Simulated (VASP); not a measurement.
# GeSe5 (P4/mmm) in VASP: single point with PBE

Aim: the single point of GeSe5 with PBE.

Everything below comes from runs of VASP 6.6.1. Logs are shortened: lines on timing, memory, paths and dates and some standing lists are left out, and cuts for length are marked.

## Step 1: The cell of the first run

Symmetry: P4/mmm, No. 123, tetragonal system. The conventional cell has a = 6.372 Å, b = 6.372 Å, c = 5.123 Å, α = 90.00°, β = 90.00°, γ = 90.00°. Ge (site symmetry 4/mmm) has 6 Se at 2.56 to 2.72 Å within 3.4 Å. Within 3.3 Å of Se (site symmetry m2m) lie 2 Se at 2.53 Å and 1 Ge at 2.72 Å. Within 3.4 Å of Se (site symmetry 4/mmm) lie 2 Ge at 2.56 Å.

The cell was generated, and may not be a known phase.

## Step 2: Single point, PBE

The input, INCAR:

```
PREC = Accurate ; ENCUT = 500
EDIFF = 1E-6 ; ISMEAR = 0
SIGMA = 0.2 ; LREAL = F
LASPH = T ; NELM = 120
ALGO = Normal ; ISIF = 2
LWAVE = F ; LCHARG = F
GGA = PE ; NBANDS = 31
GGA_COMPAT = F
```

The input, KPOINTS:

```
Automatic mesh
0
Gamma
  3 3 3
```

The input, POSCAR:

```
GeSe5
1.0
    6.3715596833      0.0000000000      0.0000000000
    0.0000000000      6.3715596833      0.0000000000
    0.0000000000      0.0000000000      5.1230276623
Ge Se
1 5
Direct
    0.0000000000      0.0000000000      0.0000000000
    0.3016169933      0.3016169933      0.0000000000
    0.6983830067      0.6983830067      0.0000000000
    0.6983830067      0.3016169933      0.0000000000
    0.3016169933      0.6983830067      0.0000000000
    0.0000000000      0.0000000000      0.5000000000
```

Potentials or basis: VASP PAW PBE potentials, release 64 (Ge_d, Se).

The run is started by

```sh
$ cat potpaw_PBE.64/Ge_d/POTCAR potpaw_PBE.64/Se/POTCAR > POTCAR
$ mpirun -np 1 vasp_std > vasp.out
```

OUTCAR:

```text
PREC = Accurate
   ENCUT = 500
   EDIFF = 1E-6
   ISMEAR = 0
   LREAL = F
   LASPH = T
   NELM = 120
   ISIF = 2
   GGA = PE

 ion  position               nearest neighbor table
   1  0.000  0.000  0.000-   6 2.56   6 2.56   4 2.72   5 2.72   2 2.72   3 2.72
   2  0.302  0.302  0.000-   4 2.53   5 2.53   1 2.72
   3  0.698  0.698  0.000-   4 2.53   5 2.53   1 2.72
   4  0.698  0.302  0.000-   2 2.53   3 2.53   1 2.72
   5  0.302  0.698  0.000-   2 2.53   3 2.53   1 2.72
   6  0.000  0.000  0.500-   1 2.56   1 2.56

  LATTYP: Found a simple tetragonal cell.
 ALAT       =     6.3715596833
 C/A-ratio  =     0.8040460918

  Lattice vectors:

 A1 = (   6.3715596833,   0.0000000000,   0.0000000000)
 A2 = (   0.0000000000,   6.3715596833,   0.0000000000)
 A3 = (   0.0000000000,   0.0000000000,   5.1230276623)

Analysis of symmetry for initial positions (statically):
=====================================================================
 Subroutine PRICEL returns:
 Original cell was already a primitive cell.

 Routine SETGRP: Setting up the symmetry group for a
 simple tetragonal supercell.

 Subroutine GETGRP returns: Found 16 space group operations
 (whereof 16 operations were pure point group operations)
 out of a pool of 16 trial point group operations.

The static configuration has the point symmetry D_4h.

Analysis of symmetry for dynamics (positions and initial velocities):
=====================================================================
 Subroutine PRICEL returns:
 Original cell was already a primitive cell.

 Routine SETGRP: Setting up the symmetry group for a
 simple tetragonal supercell.

 Subroutine GETGRP returns: Found 16 space group operations
 (whereof 16 operations were pure point group operations)
 out of a pool of 16 trial point group operations.

The dynamic configuration has the point symmetry D_4h.

 Subroutine INISYM returns: Found 16 space group operations
 (whereof 16 operations are pure point group operations),
 and found     1 'primitive' translations

----------------------------------------------------------------------------------------

                                     Primitive cell

  volume of cell :     207.9784

  direct lattice vectors                    reciprocal lattice vectors
     6.371559683  0.000000000  0.000000000     0.156947443  0.000000000  0.000000000
     0.000000000  6.371559683  0.000000000     0.000000000  0.156947443  0.000000000
     0.000000000  0.000000000  5.123027662     0.000000000  0.000000000  0.195197072

  length of vectors
     6.371559683  6.371559683  5.123027662     0.156947443  0.156947443  0.195197072

  position of ions in fractional coordinates (direct lattice)
     0.000000000  0.000000000  0.000000000
     0.301616993  0.301616993  0.000000000
     0.698383007  0.698383007  0.000000000
     0.698383007  0.301616993  0.000000000
     0.301616993  0.698383007  0.000000000
     0.000000000  0.000000000  0.500000000

  ion indices of the primitive-cell ions
   primitive index   ion index
                 1           1
                 2           2
                 3           3
                 4           4
                 5           5
                 6           6

----------------------------------------------------------------------------------------

 KPOINTS: Automatic mesh

Automatic generation of k-mesh.
 Grid dimensions read from file:
 generate k-points for:    3    3    3

 Generating k-lattice:

  Cartesian coordinates                     Fractional coordinates (reciprocal lattice)
     0.052315814  0.000000000  0.000000000     0.333333333  0.000000000  0.000000000
     0.000000000  0.052315814  0.000000000     0.000000000  0.333333333  0.000000000
     0.000000000  0.000000000  0.065065691     0.000000000  0.000000000  0.333333333

  Length of vectors
     0.052315814  0.052315814  0.065065691

  Shift w.r.t. Gamma in fractional coordinates (k-lattice)
     0.000000000  0.000000000  0.000000000

 Subroutine IBZKPT returns following result:
 ===========================================

 Found      6 irreducible k-points:

 Following reciprocal coordinates:
            Coordinates               Weight
  0.000000  0.000000  0.000000      1.000000
  0.333333  0.000000  0.000000      4.000000
  0.333333  0.333333  0.000000      4.000000
  0.000000  0.000000  0.333333      2.000000
  0.333333  0.000000  0.333333      8.000000
  0.333333  0.333333  0.333333      8.000000
   k-points           NKPTS =      6   k-points in BZ     NKDIM =      6   number of bands    NBANDS=     31
   number of dos      NEDOS =    301   number of ions     NIONS =      6
   total plane-waves  NPLWV =  92160
   dimension x,y,z NGX =    48 NGY =   48 NGZ =   40
   dimension x,y,z NGXF=    96 NGYF=   96 NGZF=   80
   ions per type =               1   5
   NGX,Y,Z   is equivalent  to a cutoff of  12.52, 12.52, 12.98 a.u.
   NGXF,Y,Z  is equivalent  to a cutoff of  25.05, 25.05, 25.96 a.u.
 SYSTEM =  unknown system
   PREC   = accura    normal or accurate (medium, high low for compatibility)
   ISTART =      0    job   : 0-new  1-cont  2-samecut
   ICHARG =      2    charge: 1-file 2-atom 10-const
   ISPIN  =      1    spin polarized calculation?
   LNONCOLLINEAR =      F non collinear calculations
   LSORBIT =      F    spin-orbit coupling
   LASPH  =      T    aspherical Exc in radial PAW
   ENCUT  =  500.0 eV  36.75 Ry    6.06 a.u.  11.62 11.62  9.34*2*pi/ulx,y,z
   NELM   =    120;   NELMIN=  2; NELMDL= -5     # of ELM steps
   EDIFF  = 0.1E-05   stopping-criterion for ELM
   LREAL  =      F    real-space projection
   EDIFFG = 0.1E-04   stopping-criterion for IOM
   NSW    =      0    number of steps for IOM
   IBRION =     -1    ionic relax: 0-MD 1-quasi-New 2-CG
   NFREE  =      0    steps in history (QN), initial steepest desc. (CG)
   ISIF   =      2    stress and relaxation
   ISYM   =      2    0-nonsym 1-usesym 2-fastsym
   POTIM  = 0.5000    time-step for ionic-motion
   TEBEG  =    0.0;   TEEND  =   0.0 temperature during run
   PSTRESS=    0.0 pullay stress
   NELECT =      44.0000    total number of electrons
   NUPDOWN=      -1.0000    fix difference up-down
   EMIN   =  10.00;   EMAX   =-10.00  energy-range for DOS
   EFERMI =   0.00;   METHOD = LEGACY
   ISMEAR =     0;   SIGMA  =   0.20  broadening in eV -4-tet -1-fermi 0-gaus
   EFERMI_NEDOS =   21; number of points for ismear=-14 and -15
   IALGO  =     38    algorithm
   IMIX   =      4    mixing-type and parameters
     AMIX     =   0.40;   BMIX     =  1.00
     AMIX_MAG =   1.60;   BMIX_MAG =  1.00
  volume/ion in A,a.u.               =      34.66       233.92
  Fermi-wavevector in a.u.,A,eV,Ry     =   0.975483  1.843395 12.946853  0.951567
  Thomas-Fermi vector in A             =   2.106026
   LORBIT       =      0    0 simple, 1 ext, 2 COOP (PROOUT), +10 PAW based schemes
   GGA     = PE    functional components
   LHFCALC =     F    Hartree Fock is set to
   AEXX    =    0.0000 exact exchange contribution
   IVDW    =     0    specifies the selected vdW correction
   LEPSILON=     F    determine dielectric tensor
   LRPA    =     F    only Hartree local field effects (RPA)
 non-spin polarized calculation
 Gauss-broadening in eV      SIGMA  =   0.20
  energy-cutoff  :      500.00
  volume of cell :      207.98
 maximum number of plane-waves:      5315
 NGX is ok and might be reduce to    48

 number of electron      43.9999992 magnetization

 Free energy of the ion-electron system (eV)
  ---------------------------------------------------
  ext. energy  EPLUGINS =         0.00000000
  ---------------------------------------------------
  free energy    TOTEN  =       -19.89766581 eV

  energy without entropy =      -19.79740146  energy(sigma->0) =      -19.84753363

 E-fermi :   0.7826     XC(G=0):  -7.5959

 val. band max:        0.7823954115   @ k =   0.3333   0.3333   0.0000
 cond. band min:       0.7950110886   @ k =   0.3333   0.0000   0.0000
 fundamental gap:      0.0126156771
 Fermi energy:         0.7826153345

 k-point     1 :       0.0000    0.0000    0.0000
  band No.  band energies     occupation
      1     -23.7045      2.00000
      2     -23.6853      2.00000
      3     -23.6615      2.00000
      4     -23.6425      2.00000
      5     -23.6425      2.00000
      6     -14.2041      2.00000
[... 23 lines left out ...]
     30       6.3004      0.00000
     31       7.2735      0.00000

 k-point     2 :       0.3333    0.0000    0.0000
  band No.  band energies     occupation
      1     -23.7045      2.00000
      2     -23.6853      2.00000
      3     -23.6615      2.00000
      4     -23.6425      2.00000
      5     -23.6425      2.00000
      6     -14.0768      2.00000
[... 23 lines left out ...]
     30       6.9392      0.00000
     31       7.2884      0.00000

 k-point     3 :       0.3333    0.3333    0.0000
  band No.  band energies     occupation
      1     -23.7046      2.00000
      2     -23.6852      2.00000
      3     -23.6615      2.00000
      4     -23.6425      2.00000
      5     -23.6425      2.00000
      6     -13.9816      2.00000
[... 23 lines left out ...]
     30       7.2170      0.00000
     31       7.6068      0.00000

 k-point     4 :       0.0000    0.0000    0.3333
  band No.  band energies     occupation
      1     -23.7045      2.00000
      2     -23.6853      2.00000
      3     -23.6599      2.00000
      4     -23.6427      2.00000
      5     -23.6427      2.00000
      6     -14.1720      2.00000
[... 23 lines left out ...]
     30       5.8952      0.00000
     31       6.4636      0.00000

 k-point     5 :       0.3333    0.0000    0.3333
  band No.  band energies     occupation
      1     -23.7045      2.00000
      2     -23.6853      2.00000
      3     -23.6599      2.00000
      4     -23.6427      2.00000
      5     -23.6427      2.00000
      6     -14.0591      2.00000
[... 23 lines left out ...]
     30       6.9041      0.00000
     31       7.0303      0.00000

 k-point     6 :       0.3333    0.3333    0.3333
  band No.  band energies     occupation
      1     -23.7045      2.00000
      2     -23.6852      2.00000
      3     -23.6599      2.00000
      4     -23.6427      2.00000
      5     -23.6427      2.00000
      6     -13.9697      2.00000
[... 23 lines left out ...]
     30       7.2492      0.00000
     31       7.3128      0.00000

------------------------ aborting loop because EDIFF is reached ----------------------------------------

  FORCE on cell =-STRESS in cart. coord.  units (eV):
  Direction    XX          YY          ZZ          XY          YZ          ZX
  --------------------------------------------------------------------------------------
  -------------------------------------------------------------------------------------
  Total        0.2721475      0.2721475      0.0477152      0.0000000      0.0000000     -0.0000000
  in kB        2.0965088      2.0965088      0.3675775      0.0000000      0.0000000     -0.0000000
  external PRESSURE =       1.5201983 kB  Pullay stress =       0.0000000 kB

 VOLUME and BASIS-vectors are now :
 -----------------------------------------------------------------------------
  energy-cutoff  :      500.00
  volume of cell :      207.98
      direct lattice vectors                 reciprocal lattice vectors
     6.371559683  0.000000000  0.000000000     0.156947443  0.000000000  0.000000000
     0.000000000  6.371559683  0.000000000     0.000000000  0.156947443  0.000000000
     0.000000000  0.000000000  5.123027662     0.000000000  0.000000000  0.195197072

 POSITION                                       TOTAL-FORCE (eV/Angst)
 -----------------------------------------------------------------------------------
      0.00000      0.00000      0.00000         0.000000     -0.000000      0.000000
      1.92177      1.92177      0.00000         0.052211      0.052211      0.000000
      4.44979      4.44979      0.00000        -0.052211     -0.052211      0.000000
      4.44979      1.92177      0.00000        -0.052211      0.052211      0.000000
      1.92177      4.44979      0.00000         0.052211     -0.052211     -0.000000
      0.00000      0.00000      2.56151         0.000000     -0.000000      0.000000
 -----------------------------------------------------------------------------------
    total drift:                                0.000000     -0.000000     -0.000000

  FREE ENERGIE OF THE ION-ELECTRON SYSTEM (eV)
  ---------------------------------------------------
  free  energy   TOTEN  =       -19.8976658107 eV

  energy  without entropy=      -19.7974014555  energy(sigma->0) =      -19.84753363
```

It took 30 s on 1 thread of Intel Xeon 8481C, shared host; peak memory 0.3 GiB.

What came out:

| Item | Value |
| --- | --- |
| Free energy | -19.8977 eV |
| Pressure | 0.2 GPa |
| Largest force | 0.074 eV/Å |
| Band gap on the k mesh | zero (bands 22 and 23 overlap by 0.32 eV) |

Forces on the atoms (eV/Å):
```
Ge   0.000  0.000  0.000
Se   0.052  0.052  0.000
Se  -0.052 -0.052  0.000
Se  -0.052  0.052  0.000
Se   0.052 -0.052  0.000
Se   0.000  0.000  0.000
```

Stress tensor (GPa, compression positive):
```
0.21 0.00 0.00
0.00 0.21 0.00
0.00 0.00 0.04
```

Levels at points of the mesh, in eV from the Fermi level:
```tsv
k point	band 19	band 20	band 21	band 22	band 23	band 24
(0.00, 0.00, 0.00)	-1.40	-0.68	-0.68	0.25	0.99	0.99
```

Caveat: the k points lie up to 0.41 Å⁻¹ apart.
